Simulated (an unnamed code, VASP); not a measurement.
CsPbCl3 in VASP and in the unnamed code

```
Pb Cs Cl
1.0
     5.60500    0.00000    0.00000
     0.00000    5.60500    0.00000
     0.00000    0.00000    5.60500
Pb Cs Cl
1 1 3
Direct
  0.50000 0.50000 0.50000
  0.00000 0.00000 0.00000
  0.50000 0.00000 0.50000
  0.00000 0.50000 0.50000
  0.50000 0.50000 0.00000
```

Alike in both runs: task relaxation of cell and atoms; functional r2SCAN; dispersion rVV10; k mesh 5 × 5 × 5; occupations fermi-dirac, width 0.05 eV; no spin polarisation.

|  | VASP | unnamed code |
| --- | --- | --- |
| version | VASP 6.6.1 | unnamed code |
| potentials or method | VASP PAW PBE potentials, release 64 (Pb_d, Cs_sv, Cl) | unnamed-code PAW |
| plane-wave cutoff (eV) | 600 | 500 |
| valence electrons in the cell | 44 | 44 |

VASP gave:

* gap on the k mesh at the Fermi level, each at its own relaxed structure (eV): 3.32
* relaxed volume (Å³/atom): 35.62
* relaxed length of the cell vector where the two differ most in proportion (Å): 5.626

**Question.** Which values does the unnamed code return?

**Answer.** gap on the k mesh at the Fermi level, each at its own relaxed structure (eV): 3.30; relaxed volume (Å³/atom): 35.59; relaxed length of the cell vector where the two differ most in proportion (Å): 5.625.

VASP's potentials were made for PBE, not for r2SCAN.

Neither program's run includes spin-orbit coupling. Noted on the unnamed code's run: odd divisions of the mesh miss points on the zone boundary, where band edges often lie, so the gap on the mesh can be too wide; the plane-wave basis is chosen anew once the cell has moved, so the energies of steps on either side of that aren't comparable.

How long it took:

- unnamed code: 28 s of wall time on 2 threads of an Arm Neoverse V2, started by `dft run input.yaml --threads 2 --pin off --max-ram 5632MiB --backend cpu --events-out ev --progress --plain --runs-dir out`.

Each time is that of a single run on a shared host, so it is rough. The unnamed code's time covers its whole relaxation, of 4 steps. The unnamed code was a development build. These times show the scale of the cost.
